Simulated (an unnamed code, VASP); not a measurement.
# Two plane-wave programs on Si4B

```
CELL_PARAMETERS angstrom
4.07748 0.00000 0.00000
-2.03874 3.53120 0.00000
0.00000 0.00000 6.53679
ATOMIC_POSITIONS crystal
Si 0.00000 0.00000 0.20940
Si 0.00000 0.00000 0.79060
Si 0.33333 0.66667 0.00000
Si 0.66667 0.33333 0.00000
B 0.00000 0.00000 0.50000
```

Alike in both runs: functional PBE; k mesh 6 × 6 × 4; occupations gaussian, width 0.1 eV; no spin polarisation.

The unnamed code relaxed the structure, and its values are those at the end. VASP's run is a single point on that final structure, the one shown.

```csv
,VASP,unnamed code
version,VASP 6.6.1,unnamed code
potentials or method,"VASP PAW PBE potentials, release 64 (Si, B)","scalar-relativistic, plane waves, PAW"
plane-wave cutoff (eV),520,420
valence electrons in the cell,19,19
```

```tsv
	VASP	unnamed code	unnamed code less VASP
gap on the k mesh at the Fermi level (eV)	none	none	-
pressure (GPa)	-0.3	-0.2	+0.06
rms of the force components (eV/Å)	0.009	0.008	-0.0006
```

A gap of «none» marks a metal or a gap that the smearing closes. The functional is the same, so the differences come from potentials, cutoffs and numerics.

Time and hardware:

- unnamed code: 17 s of wall time on 1 thread of an Intel Xeon at 2.7 GHz, started by `dft run input.yaml --threads 1 --pin off --max-ram 2560MiB --backend cpu --events-out ev --progress --plain --runs-dir out`.

Each run was timed once on a host shared with other jobs, which can slow it. The unnamed code's time covers its whole relaxation, of 7 steps. The unnamed code was a development build. These times show the scale of the cost.
